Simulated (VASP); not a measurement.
Wanted: the native input for a VASP 6.6.1 run.

```
Task                   : single point
Functional             : r2SCAN
Potentials or basis    : VASP PAW PBE potentials, release 64 (Re)
Cutoff                 : 660 eV
k mesh                 : 7 × 7 × 4
Occupations            : methfessel-paxton, width 0.05 eV
Spin                   : no spin polarisation
Dipole correction      : no
Further INCAR settings : ALGO = Normal; EDIFF = 1e-06; NBANDS = 14
```

The system is Re.

```
Re
1.0
     2.74621    0.00000    0.00000
    -1.37310    2.37828    0.00000
     0.00000    0.00000    4.49663
Re
2
Cartesian
  0.0000 1.5855 1.1242
  1.3731 0.7928 3.3725
```

These files were run (other wordings do the same):

POSCAR

```
Re
1.0
    2.7462055016      0.0000000000      0.0000000000
   -1.3731027508      2.3782837284      0.0000000000
    0.0000000000      0.0000000000      4.4966323892
Re
2
Direct
    0.3333333333      0.6666666667      0.2500000000
    0.6666666667      0.3333333333      0.7500000000
```

INCAR.step1

```
SYSTEM = Re
  PREC = Accurate
  ENCUT = 660
  ISMEAR = 1
  SIGMA = 0.05
  LREAL = .False.
  LASPH = .True.
  NELM = 120
  NBANDS = 14
  GGA = PE
  ALGO = Normal
  EDIFF = 1E-5
  LWAVE = .True.
  LCHARG = .False.
  GGA_COMPAT = .False.
```

INCAR.step2

```
SYSTEM = Re
  PREC = Accurate
  ENCUT = 660
  EDIFF = 1E-6
  ISMEAR = 1
  SIGMA = 0.05
  LREAL = .False.
  LASPH = .True.
  NELM = 120
  ALGO = Normal
  ISIF = 2
  LWAVE = .False.
  LCHARG = .False.
  METAGGA = R2SCAN
  LMIXTAU = .True.
  NBANDS = 14
  ISTART = 1
  GGA_COMPAT = .False.
```

KPOINTS

```
regular mesh
0
Gamma
  7 7 4
  0 0 0
```

Potentials or basis: VASP PAW PBE potentials, release 64 (Re).

The run is started by

```console
$ cat potpaw_PBE.64/Re/POTCAR > POTCAR
$ cp INCAR.step1 INCAR
$ mpirun -np 1 vasp_std > vasp.out
$ cp INCAR.step2 INCAR
$ mpirun -np 1 vasp_std > vasp.out
```

Results of the run:

- Pressure: 0.2 GPa
- Band gap on the k mesh: zero (bands 7 and 8 overlap by 2.72 eV)

Caveat: the k points lie up to 0.38 Å⁻¹ apart, too coarse for converged energies and pressures of a metal; the PAW data sets were made with another functional, which shifts forces and pressure a little; spin-orbit coupling is left out, which moves the levels of the heavy elements.

Wall time 62 s on 1 thread of Intel(R) Xeon(R) Processor (Emerald Rapids) (shared host), peak memory 0.17 GiB.
